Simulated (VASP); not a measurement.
A run of VASP 6.6.1 is set up as follows.

INCAR

```
PREC = Accurate ; ENCUT = 520
EDIFF = 1E-6 ; ISMEAR = 0
SIGMA = 0.1 ; LREAL = F
LASPH = T ; NELM = 150
ALGO = Normal ; ISIF = 2
LWAVE = F ; LCHARG = F
ISPIN = 2 ; MAGMOM = -0.13 1.52 1.52 1.52 -0.12
LORBIT = 11 ; LMAXMIX = 4
GGA = PE ; NBANDS = 27
```

Contents of KPOINTS:

```
regular mesh
0
Gamma
  10 10 10
```

Contents of POSCAR:

```
AlFe3B
1.0
    3.8223220000      0.0000000000      0.0000000000
    0.0000000000      3.8223220000      0.0000000000
    0.0000000000      0.0000000000      3.8223220000
Al Fe B
1 3 1
Direct
    0.5000000000      0.5000000000      0.5000000000
    0.5000000000      0.0000000000      0.0000000000
    0.0000000000      0.5000000000      0.0000000000
    0.0000000000      0.0000000000      0.5000000000
    0.0000000000      0.0000000000      0.0000000000
```

Potentials or basis: VASP PAW PBE potentials, release 64 (Al, Fe, B).

Run with:

```bash
$ cat potpaw_PBE.64/Al/POTCAR potpaw_PBE.64/Fe/POTCAR potpaw_PBE.64/B/POTCAR > POTCAR
$ mpirun -np 1 vasp_std > vasp.out
```

(1) Estimate the pressure.

(2) Predict the net moment.

(3) What does it give for the site moments?

Answers

(1) -0.8 GPa.

(2) 4.11 μB per cell.

(3) Al -0.07; Fe +1.48; B -0.13 μB.

The PBE single point behind this (5 atoms in its input) took 83 s of wall time on one MPI rank of Intel Xeon 6975P-C (Granite Rapids). The host was shared with other jobs, which can slow a run.
